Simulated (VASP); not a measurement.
Wanted: the native input for a VASP 6.6.1 run.

```
Task                   : relaxation of cell and atoms
Functional             : PBEsol
Potentials or basis    : VASP PAW PBE potentials, release 64 (Si, N)
Cutoff                 : 600 eV
k mesh                 : 6 × 6 × 2
Occupations            : fermi-dirac, width 0.02 eV
Spin                   : no spin polarisation
Dipole correction      : no
Further INCAR settings : ALGO = Normal; EDIFF = 1e-07; IBRION = 2; EDIFFG = -0.01; NSW = 80; ISIF = 3
```

The structure of Si3N4 lies in POSCAR:

```
Si3N4
1.0
    7.6044000000      0.0000000000      0.0000000000
   -3.8022000000      6.5856035800      0.0000000000
    0.0000000000      0.0000000000      2.9063000000
Si N
6 8
Direct
    0.7684770000      0.1745570000      0.2500000000
    0.5939200000      0.7684770000      0.7500000000
    0.8254430000      0.5939200000      0.2500000000
    0.2315230000      0.8254430000      0.7500000000
    0.4060800000      0.2315230000      0.2500000000
    0.1745570000      0.4060800000      0.7500000000
    0.0305000000      0.3302400000      0.2500000000
    0.7002600000      0.0305000000      0.7500000000
    0.6697600000      0.7002600000      0.2500000000
    0.9695000000      0.6697600000      0.7500000000
    0.2997400000      0.9695000000      0.2500000000
    0.3302400000      0.2997400000      0.7500000000
    0.6666666700      0.3333333300      0.2500000000
    0.3333333300      0.6666666700      0.7500000000
```

One way to write it, as run:

INCAR

```
SYSTEM = Si3N4
ALGO = Normal ; EDIFF = 1E-7
EDIFFG = -0.01 ; ENCUT = 600
GGA = PS ; GGA_COMPAT = .False.
IBRION = 2 ; ISIF = 3
ISMEAR = -1 ; LASPH = .True.
LCHARG = .False. ; LREAL = .False.
LWAVE = .False. ; NELM = 120
NELMIN = 4 ; NSW = 80
PREC = Accurate ; SIGMA = 0.02
```

KPOINTS

```
k-points
0
Gamma
  6 6 2
  0 0 0
```

Potentials or basis: VASP PAW PBE potentials, release 64 (Si, N).

Run with:

```sh
$ cat potpaw_PBE.64/Si/POTCAR potpaw_PBE.64/N/POTCAR > POTCAR
$ mpirun -np 1 vasp_std > vasp.out
```

Results of the run:

| Item | Value |
| --- | --- |
| Relaxed volume | 10.49 Å³/atom |
| Relaxed cell | a = 7.544 Å, b = 7.544 Å, c = 2.978 Å, α = 90.00°, β = 90.00°, γ = 120.00° |
| Space group after relaxing (to 0.1 Å) | P6_3/m (No. 176) |
| Energy gained by relaxing | 11.5 meV/atom |
| Ionic steps | 17 |
| Pressure after relaxing | 0.0 GPa |
| Largest force after relaxing | 0.008 eV/Å |
| Band gap on the k mesh | 3.92 eV |

Caveat: the k points lie up to 1.05 Å⁻¹ apart in the final cell; the PAW data sets were made with another functional, which shifts forces and pressure a little.

Wall time 22 min on 1 thread of Oxide Virtual Turin-like Processor (shared host), peak memory 0.31 GiB.
